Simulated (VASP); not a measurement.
# Al in VASP: single point with PBE

Aim: the single point of Al with PBE.

Everything below comes from runs of VASP 6.6.1. Logs are shortened: lines on timing, memory, paths and dates and some standing lists are left out, and cuts for length are marked.

## 1. The cell of the first run

The cell holds a slab with vacuum, 18 atoms: a = 12.150 Å, b = 5.728 Å, c = 14.864 Å, α = 90.00°, β = 90.00°, γ = 90.00°.

## 2. Single point, PBE

INCAR reads:

```
SYSTEM = Al
  PREC = Accurate
  ENCUT = 400
  EDIFF = 1E-6
  ISMEAR = -1
  SIGMA = 0.1
  LREAL = .False.
  LASPH = .True.
  NELM = 120
  ALGO = Normal
  ISIF = 2
  LWAVE = .False.
  LCHARG = .False.
  GGA = PE
  NBANDS = 42
  GGA_COMPAT = .False.
  NELMDL = -8
```

KPOINTS reads:

```
Automatic mesh
0
Gamma
  1 2 1
  0 0 0
```

POSCAR reads:

```
Al
1.0
   12.1500000000      0.0000000000      0.0000000000
    0.0000000000      5.7275650000      0.0000000000
    0.0000000000      0.0000000000     14.8637820000
Al
18
Direct
    0.0000000000      0.0000000000      0.0672776167
    0.3333333333      0.0000000000      0.0672776167
    0.6666666667      0.0000000000      0.0672776167
    0.0000000000      0.5000000000      0.0672776167
    0.3333333333      0.5000000000      0.0672776167
    0.6666666667      0.5000000000      0.0672776167
    0.1666666667      0.2500000000      0.1743803837
    0.5000000000      0.2500000000      0.1743803837
    0.8333333333      0.2500000000      0.1743803837
    0.1666666667      0.7500000000      0.1743803837
    0.5000000000      0.7500000000      0.1743803837
    0.8333333333      0.7500000000      0.1743803837
    0.0000000000      0.0000000000      0.2819003510
    0.3333333333      0.0000000000      0.2819003510
    0.6666666667      0.0000000000      0.2819003510
    0.0000000000      0.5000000000      0.2819003510
    0.3333333333      0.5000000000      0.2819003510
    0.6666666667      0.5000000000      0.2819003510
```

Potentials or basis: VASP PAW PBE potentials, release 64 (Al).

The run is started by

```sh
cat potpaw_PBE.64/Al/POTCAR > POTCAR
mpirun -np 1 vasp_std > vasp.out
```

OUTCAR:

```text
SYSTEM = Al
   PREC = Accurate
   ENCUT = 400
   EDIFF = 1E-6
   ISMEAR = -1
   LREAL = .False.
   LASPH = .True.
   NELM = 120
   ISIF = 2
   GGA = PE
   NELMDL = -8

 ion  position               nearest neighbor table
   1  0.000  0.000  0.067-   4 2.86   4 2.86   9 2.95  10 2.95  12 2.95   7 2.95  13 3.19
   2  0.333  0.000  0.067-   5 2.86   5 2.86  10 2.95   7 2.95  11 2.95   8 2.95  14 3.19
   3  0.667  0.000  0.067-   6 2.86   6 2.86  12 2.95   9 2.95   8 2.95  11 2.95  15 3.19
   4  0.000  0.500  0.067-   1 2.86   1 2.86   9 2.95  10 2.95  12 2.95   7 2.95  16 3.19
   5  0.333  0.500  0.067-   2 2.86   2 2.86  10 2.95   7 2.95  11 2.95   8 2.95  17 3.19
   6  0.667  0.500  0.067-   3 2.86   3 2.86  12 2.95   9 2.95   8 2.95  11 2.95  18 3.19
   7  0.167  0.250  0.174-  10 2.86  10 2.86   2 2.95   5 2.95   4 2.95   1 2.95  17 2.95  14 2.95
                            13 2.95  16 2.95
   8  0.500  0.250  0.174-  11 2.86  11 2.86   5 2.95   6 2.95   2 2.95   3 2.95  15 2.95  17 2.95
                            18 2.95  14 2.95
   9  0.833  0.250  0.174-  12 2.86  12 2.86   3 2.95   6 2.95   4 2.95   1 2.95  18 2.95  15 2.95
                            13 2.95  16 2.95
  10  0.167  0.750  0.174-   7 2.86   7 2.86   2 2.95   5 2.95   4 2.95   1 2.95  17 2.95  14 2.95
                            13 2.95  16 2.95
  11  0.500  0.750  0.174-   8 2.86   8 2.86   5 2.95   6 2.95   2 2.95   3 2.95  15 2.95  17 2.95
                            18 2.95  14 2.95
  12  0.833  0.750  0.174-   9 2.86   9 2.86   3 2.95   6 2.95   4 2.95   1 2.95  18 2.95  15 2.95
                            13 2.95  16 2.95
  13  0.000  0.000  0.282-  16 2.86  16 2.86  10 2.95  12 2.95   7 2.95   9 2.95   1 3.19
  14  0.333  0.000  0.282-  17 2.86  17 2.86   7 2.95  10 2.95   8 2.95  11 2.95   2 3.19
  15  0.667  0.000  0.282-  18 2.86  18 2.86   9 2.95  12 2.95  11 2.95   8 2.95   3 3.19
  16  0.000  0.500  0.282-  13 2.86  13 2.86  10 2.95  12 2.95   7 2.95   9 2.95   4 3.19
  17  0.333  0.500  0.282-  14 2.86  14 2.86   7 2.95  10 2.95   8 2.95  11 2.95   5 3.19
  18  0.667  0.500  0.282-  15 2.86  15 2.86   9 2.95  12 2.95  11 2.95   8 2.95   6 3.19

  LATTYP: Found a simple orthorhombic cell.
 ALAT       =     5.7275650000
 B/A-ratio  =     2.1213203167
 C/A-ratio  =     2.5951310897

  Lattice vectors:

 A1 = (   0.0000000000,  -5.7275650000,   0.0000000000)
 A2 = (  12.1500000000,   0.0000000000,   0.0000000000)
 A3 = (   0.0000000000,   0.0000000000,  14.8637820000)

Analysis of symmetry for initial positions (statically):
=====================================================================
 Subroutine PRICEL returns following result:

  LATTYP: Found a simple orthorhombic cell.
 ALAT       =     2.8637825000
 B/A-ratio  =     1.4142135444
 C/A-ratio  =     5.1902621795

  Lattice vectors:

 A1 = (   0.0000000000,  -2.8637825000,   0.0000000000)
 A2 = (   4.0499999996,   0.0000000000,   0.0000000000)
 A3 = (   0.0000000000,   0.0000000000,  14.8637820000)

   6 primitive cells build up your supercell.

 Routine SETGRP: Setting up the symmetry group for a
 simple orthorhombic supercell.

 Subroutine GETGRP returns: Found  4 space group operations
 (whereof  4 operations were pure point group operations)
 out of a pool of  8 trial point group operations.

The static configuration has the point symmetry C_2v.

Analysis of symmetry for dynamics (positions and initial velocities):
=====================================================================
 Subroutine PRICEL returns following result:

  LATTYP: Found a simple orthorhombic cell.
 ALAT       =     2.8637825000
 B/A-ratio  =     1.4142135444
 C/A-ratio  =     5.1902621795

  Lattice vectors:

 A1 = (   0.0000000000,  -2.8637825000,   0.0000000000)
 A2 = (   4.0499999996,   0.0000000000,   0.0000000000)
 A3 = (   0.0000000000,   0.0000000000,  14.8637820000)

   6 primitive cells build up your supercell.

 Routine SETGRP: Setting up the symmetry group for a
 simple orthorhombic supercell.

 Subroutine GETGRP returns: Found  4 space group operations
 (whereof  4 operations were pure point group operations)
 out of a pool of  8 trial point group operations.

The dynamic configuration has the point symmetry C_2v.

 Subroutine INISYM returns: Found  4 space group operations
 (whereof  4 operations are pure point group operations),
 and found     6 'primitive' translations

----------------------------------------------------------------------------------------

                                     Primitive cell

  volume of cell :     172.3949

  direct lattice vectors                    reciprocal lattice vectors
     0.000000000 -2.863782500  0.000000000     0.000000000 -0.349188530  0.000000000
     4.050000000  0.000000000  0.000000000     0.246913580  0.000000000  0.000000000
     0.000000000  0.000000000 14.863782000     0.000000000  0.000000000  0.067277628

  length of vectors
     2.863782500  4.050000000 14.863782000     0.349188530  0.246913580  0.067277628

  position of ions in fractional coordinates (direct lattice)
     0.000000000  0.000000000  0.067277617
     0.500000000  0.500000000  0.174380384
     0.000000000  0.000000000  0.281900351

  ion indices of the primitive-cell ions
   primitive index   ion index
                 1           1
                 2           7
                 3          13

----------------------------------------------------------------------------------------

 KPOINTS: Automatic mesh

Automatic generation of k-mesh.
 Grid dimensions read from file:
 generate k-points for:    1    2    1

 Generating k-lattice:

  Cartesian coordinates                     Fractional coordinates (reciprocal lattice)
     0.082304527  0.000000000  0.000000000     1.000000000  0.000000000  0.000000000
     0.000000000  0.087297132  0.000000000     0.000000000  0.500000000  0.000000000
     0.000000000  0.000000000  0.067277628     0.000000000  0.000000000  1.000000000

  Length of vectors
     0.082304527  0.087297132  0.067277628

  Shift w.r.t. Gamma in fractional coordinates (k-lattice)
     0.000000000  0.000000000  0.000000000

 Subroutine IBZKPT returns following result:
 ===========================================

 Found      2 irreducible k-points:

 Following reciprocal coordinates:
            Coordinates               Weight
  0.000000  0.000000  0.000000      1.000000
  0.000000  0.500000  0.000000      1.000000
   k-points           NKPTS =      2   k-points in BZ     NKDIM =      2   number of bands    NBANDS=     42
   number of dos      NEDOS =    301   number of ions     NIONS =     18
   total plane-waves  NPLWV = 313600
   dimension x,y,z NGX =    80 NGY =   40 NGZ =   98
   dimension x,y,z NGXF=   160 NGYF=   80 NGZF=  196
   ions per type =              18
   NGX,Y,Z   is equivalent  to a cutoff of  10.95, 11.61, 10.96 a.u.
   NGXF,Y,Z  is equivalent  to a cutoff of  21.89, 23.22, 21.92 a.u.
 SYSTEM =  Al
   PREC   = accura    normal or accurate (medium, high low for compatibility)
   ISTART =      0    job   : 0-new  1-cont  2-samecut
   ICHARG =      2    charge: 1-file 2-atom 10-const
   ISPIN  =      1    spin polarized calculation?
   LNONCOLLINEAR =      F non collinear calculations
   LSORBIT =      F    spin-orbit coupling
   LASPH  =      T    aspherical Exc in radial PAW
   ENCUT  =  400.0 eV  29.40 Ry    5.42 a.u.  19.81  9.34 24.24*2*pi/ulx,y,z
   NELM   =    120;   NELMIN=  2; NELMDL= -8     # of ELM steps
   EDIFF  = 0.1E-05   stopping-criterion for ELM
   LREAL  =      F    real-space projection
   EDIFFG = 0.1E-04   stopping-criterion for IOM
   NSW    =      0    number of steps for IOM
   IBRION =     -1    ionic relax: 0-MD 1-quasi-New 2-CG
   NFREE  =      0    steps in history (QN), initial steepest desc. (CG)
   ISIF   =      2    stress and relaxation
   ISYM   =      2    0-nonsym 1-usesym 2-fastsym
   POTIM  = 0.5000    time-step for ionic-motion
   TEBEG  =    0.0;   TEEND  =   0.0 temperature during run
   PSTRESS=    0.0 pullay stress
   NELECT =      54.0000    total number of electrons
   NUPDOWN=      -1.0000    fix difference up-down
   EMIN   =  10.00;   EMAX   =-10.00  energy-range for DOS
   EFERMI =   0.00;   METHOD = LEGACY
   ISMEAR =    -1;   SIGMA  =   0.10  broadening in eV -4-tet -1-fermi 0-gaus
   EFERMI_NEDOS =   21; number of points for ismear=-14 and -15
   IALGO  =     38    algorithm
   IMIX   =      4    mixing-type and parameters
     AMIX     =   0.40;   BMIX     =  1.00
     AMIX_MAG =   1.60;   BMIX_MAG =  1.00
  volume/ion in A,a.u.               =      57.46       387.79
  Fermi-wavevector in a.u.,A,eV,Ry     =   0.611854  1.156236  5.093543  0.374365
  Thomas-Fermi vector in A             =   1.667929
   LORBIT       =      0    0 simple, 1 ext, 2 COOP (PROOUT), +10 PAW based schemes
   GGA     = PE    functional components
   LHFCALC =     F    Hartree Fock is set to
   AEXX    =    0.0000 exact exchange contribution
   IVDW    =     0    specifies the selected vdW correction
   LEPSILON=     F    determine dielectric tensor
   LRPA    =     F    only Hartree local field effects (RPA)
 non-spin polarized calculation
  energy-cutoff  :      400.00
  volume of cell :     1034.37
 maximum number of plane-waves:     18802
 NGX is ok and might be reduce to    80

 number of electron      54.0000001 magnetization

 Free energy of the ion-electron system (eV)
  ---------------------------------------------------
  ext. energy  EPLUGINS =         0.00000000
  ---------------------------------------------------
  free energy    TOTEN  =       -57.79271355 eV

  energy without entropy =      -57.28868131  energy(sigma->0) =      -57.54069743

 E-fermi :  -0.9804     XC(G=0):  -4.4259

 val. band max:       -1.0513963762   @ k =   0.0000   0.5000   0.0000
 cond. band min:      -0.5199702498   @ k =   0.0000   0.5000   0.0000
 fundamental gap:      0.5314261264
 Fermi energy:        -0.9804428336

 k-point     1 :       0.0000    0.0000    0.0000
  band No.  band energies     occupation
      1      -9.7114      2.00000
      2      -8.7339      2.00000
      3      -8.7339      2.00000
      4      -6.5811      2.00000
      5      -5.8178      2.00000
      6      -5.8178      2.00000
[... 31 lines left out ...]
     38       1.6961      0.00000
     39       1.6962      0.00000

 k-point     2 :       0.0000    0.5000    0.0000
  band No.  band energies     occupation
      1      -8.5915      2.00000
      2      -8.5915      2.00000
      3      -7.6208      2.00000
      4      -7.6208      2.00000
      5      -7.6208      2.00000
      6      -7.6208      2.00000
[... 31 lines left out ...]
     38       1.2812      0.00000
     39       2.1421      0.00000
 [bands above 39 left out]

------------------------ aborting loop because EDIFF is reached ----------------------------------------

  FORCE on cell =-STRESS in cart. coord.  units (eV):
  Direction    XX          YY          ZZ          XY          YZ          ZX
  --------------------------------------------------------------------------------------
  -------------------------------------------------------------------------------------
  Total      -14.6713388    -27.2984894     -0.0875821      0.0000000      0.0000000      0.0000000
  in kB      -22.7250422    -42.2837569     -0.1356595      0.0000000      0.0000000      0.0000000
  external PRESSURE =     -21.7148195 kB  Pullay stress =       0.0000000 kB

 VOLUME and BASIS-vectors are now :
 -----------------------------------------------------------------------------
  energy-cutoff  :      400.00
  volume of cell :     1034.37
      direct lattice vectors                 reciprocal lattice vectors
    12.150000000  0.000000000  0.000000000     0.082304527  0.000000000  0.000000000
     0.000000000  5.727565000  0.000000000     0.000000000  0.174594265  0.000000000
     0.000000000  0.000000000 14.863782000     0.000000000  0.000000000  0.067277628

 POSITION                                       TOTAL-FORCE (eV/Angst)
 -----------------------------------------------------------------------------------
      0.00000      0.00000      1.00000        -0.000000      0.000000     -0.000825
      4.05000      0.00000      1.00000         0.000000      0.000000     -0.000825
      8.10000      0.00000      1.00000         0.000000     -0.000000     -0.000825
      0.00000      2.86378      1.00000        -0.000000      0.000000     -0.000825
      4.05000      2.86378      1.00000         0.000000      0.000000     -0.000825
      8.10000      2.86378      1.00000         0.000000     -0.000000     -0.000825
[... 10 lines left out ...]
      4.05000      2.86378      4.19011         0.000000     -0.000000     -0.005603
      8.10000      2.86378      4.19011         0.000000     -0.000000     -0.005603
 -----------------------------------------------------------------------------------
    total drift:                                0.000000      0.000000     -0.000113

  FREE ENERGIE OF THE ION-ELECTRON SYSTEM (eV)
  ---------------------------------------------------
  free  energy   TOTEN  =       -57.7927135482 eV

  energy  without entropy=      -57.2886813112  energy(sigma->0) =      -57.54069743
```

Run time: 2.5 min. Hardware: 1 thread of Intel Xeon 8481C, shared host; peak memory 0.62 GiB.

Results:

- Free energy: -57.7927 eV
- Largest force: 0.006 eV/Å
- Band gap on the k mesh: zero (bands 27 and 28 overlap by 0.70 eV)

Forces on the atoms (eV/Å):
```
Al   0.000  0.000 -0.001
Al   0.000  0.000 -0.001
Al   0.000  0.000 -0.001
Al   0.000  0.000 -0.001
Al   0.000  0.000 -0.001
Al   0.000  0.000 -0.001
Al   0.000  0.000  0.006
Al   0.000  0.000  0.006
Al   0.000  0.000  0.006
Al   0.000  0.000  0.006
Al   0.000  0.000  0.006
Al   0.000  0.000  0.006
Al   0.000  0.000 -0.006
Al   0.000  0.000 -0.006
Al   0.000  0.000 -0.006
Al   0.000  0.000 -0.006
Al   0.000  0.000 -0.006
Al   0.000  0.000 -0.006
```

Caveat: the k points lie up to 0.55 Å⁻¹ apart, too coarse for converged energies and pressures of a metal; there is no dipole correction, which matters where the two faces differ.

The gap in the log of VASP goes by the Fermi energy; the results here count the filled bands.